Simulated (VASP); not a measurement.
Runs of VASP 6.6.1 on Br. The structure is that of space group Fm-3m (No. 225), or close to it. The cells are those of the table. 

```csv
task,cell,k mesh,gap on the mesh (eV),pressure (GPa)
relaxation of cell and atoms,"relaxed to 35 GPa from a = 2.859 Å, angles 60.0°, 1 atom",15 × 15 × 15,none,35.0
single point,"a = 2.857 Å, angles 60.0°, 1 atom",15 × 15 × 15,none,35.3
relaxation of cell and atoms,"relaxed to 35 GPa from a = 2.857 Å, angles 60.0°, 1 atom",15 × 15 × 15,none,35.0
single point,"a = 3.190 Å, angles 60.0°, 1 atom",14 × 14 × 14,none,(a)
single point,"a = 2.859 Å, angles 60.0°, 1 atom",15 × 15 × 15,none,35.0
```

Alike in all rows: level LDA; potentials or basis VASP PAW LDA potentials, release 64 (Br); no spin polarisation; cutoff (eV) 500; smearing fermi-dirac 0.1 eV.

Task: Fill in the values left out.

Result: (a) 0.1.

Caveats: an odd number of electrons without spin polarisation forces a metal; a magnetic or distorted state may lie lower; the cell is relaxed towards a set pressure, so the run minimises the enthalpy, not the energy (at least some runs); the cell stands under pressure (at least some runs).

A k mesh can miss the band edges, and the runs leave out spin-orbit coupling on Br.

A gap of «none» marks levels without a gap at the run's occupations.

Wall times: LDA single point (3 runs), 9.6 to 18 s each; LDA cell relaxation (2 runs), 15 to 17 s each. They ran on one MPI rank of Intel Xeon (Emerald Rapids) or Intel Xeon 8481C. Launch command: `mpirun -np 1 vasp_std > vasp.out`. This isn't a like-for-like benchmark. The hosts were shared with other jobs.
